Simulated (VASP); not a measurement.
Here is a VASP 6.6.1 calculation.

File POSCAR:

```
ZrTeSe
1.0
    3.8274347994      0.0000000000      0.0000000000
   -1.9137173997      3.3146557676      0.0000000000
    0.0000000000      0.0000000000     31.6293141208
Zr Se Te
1 1 1
Direct
    0.3333333333      0.6666666667      0.2886784345
    0.6666666667      0.3333333333      0.3378524831
    0.6666666667      0.3333333333      0.2271075742
```

Contents of INCAR.step1:

```
PREC = Accurate
ENCUT = 520
EDIFF = 1E-5
ISMEAR = 0
SIGMA = 0.01
LREAL = False
LASPH = True
NELM = 80
ALGO = Normal
ISIF = 2
LWAVE = True
LCHARG = False
LDIPOL = True
IDIPOL = 3
DIPOL = 0.5 0.5 0.285
GGA = PE
NBANDS = 19
```

Contents of INCAR.step2:

```
PREC = Accurate
ENCUT = 520
EDIFF = 1E-7
ISMEAR = 0
SIGMA = 0.01
LREAL = False
LASPH = True
NELM = 80
ALGO = Normal
ISIF = 2
LWAVE = False
LCHARG = False
LDIPOL = True
IDIPOL = 3
DIPOL = 0.5 0.5 0.285
GGA = PE
LHFCALC = True
HFSCREEN = 0.2079
PRECFOCK = Normal
ISTART = 1
NBANDS = 19
```

Contents of KPOINTS:

```
regular mesh
0
Gamma
  6 6 1
```

Potentials or basis: VASP PAW PBE potentials, release 64 (Zr_sv, Se, Te).

Launch:

```sh
$ cat potpaw_PBE.64/Zr_sv/POTCAR potpaw_PBE.64/Se/POTCAR potpaw_PBE.64/Te/POTCAR > POTCAR
$ cp INCAR.step1 INCAR
$ mpirun -np 1 vasp_std > vasp.out
$ cp INCAR.step2 INCAR
$ mpirun -np 1 vasp_std > vasp.out
```

**Question.** What does it give for the band gap on the k mesh?

**Answer.** 1.06 eV (least direct gap 1.46 eV).

**Question.** What does it give for the largest force?

**Answer.** 0.217 eV/Å.

Forces on the atoms (eV/Å):
```
Zr   0.000  0.000 -0.121
Se   0.000  0.000 -0.096
Te   0.000  0.000  0.217
```

Caveat: the PAW data sets were made with another functional, which shifts forces and pressure a little; spin-orbit coupling is left out, which moves the levels of the heavy elements.

Timing: the HSE06 single point behind this (3 atoms in its input) took 2.2 h of wall time on one MPI rank of virtual AMD Turin. The host was shared with other jobs, which can slow a run.
